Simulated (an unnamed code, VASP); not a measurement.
# AlN in VASP and in the unnamed code

```xyz
4
Lattice="3.0577 0.0000 0.0000 -1.5289 2.6480 0.0000 0.0000 0.0000 4.3504" Properties=species:S:1:pos:R:3 pbc="T T T"
Al    0.0000    1.7654    0.0066
Al    1.5289    0.8827    2.1818
N     0.0000    1.7654    1.6683
N     1.5289    0.8827    3.8435
```

Alike in both runs: task relaxation of the atoms; functional LDA; k mesh 9 × 9 × 6; occupations gaussian, width 0.05 eV; no spin polarisation.

|  | VASP | unnamed code |
| --- | --- | --- |
| version | VASP 6.6.1 | unnamed code |
| potentials or method | VASP PAW LDA potentials, release 64 (Al, N), cutoff 520 eV | scalar-relativistic, plane waves, PAW |
| valence electrons in the cell | 16 | 16 |

```tsv
	VASP	unnamed code	unnamed code less VASP
gap on the k mesh at the Fermi level, each at its own relaxed structure (eV)	4.67	4.68	+0.017
```

LDA's correlation is that of Perdew and Zunger in VASP and of Perdew and Wang (1992) in the unnamed code. The unnamed code's warnings: stress scf threshold loose.

How long it took:

|  | VASP | unnamed code |
| --- | --- | --- |
| wall time | not given | 12 s |
| run on | 1 core | 1 thread |
| processor | Intel Xeon 6975P-C | Intel Xeon Platinum 8259CL (Skylake/Cascade Lake) |
| launch command | `mpirun -np 1 vasp_std > vasp.out` | `dft run input.yaml --threads 1 --pin off --max-ram 2048MiB --backend cpu --events-out ev --progress --plain --runs-dir out` |

Each run was timed once on a shared host, so it is rough. The unnamed code's time covers its whole relaxation, of 5 steps. The unnamed code was a development build.
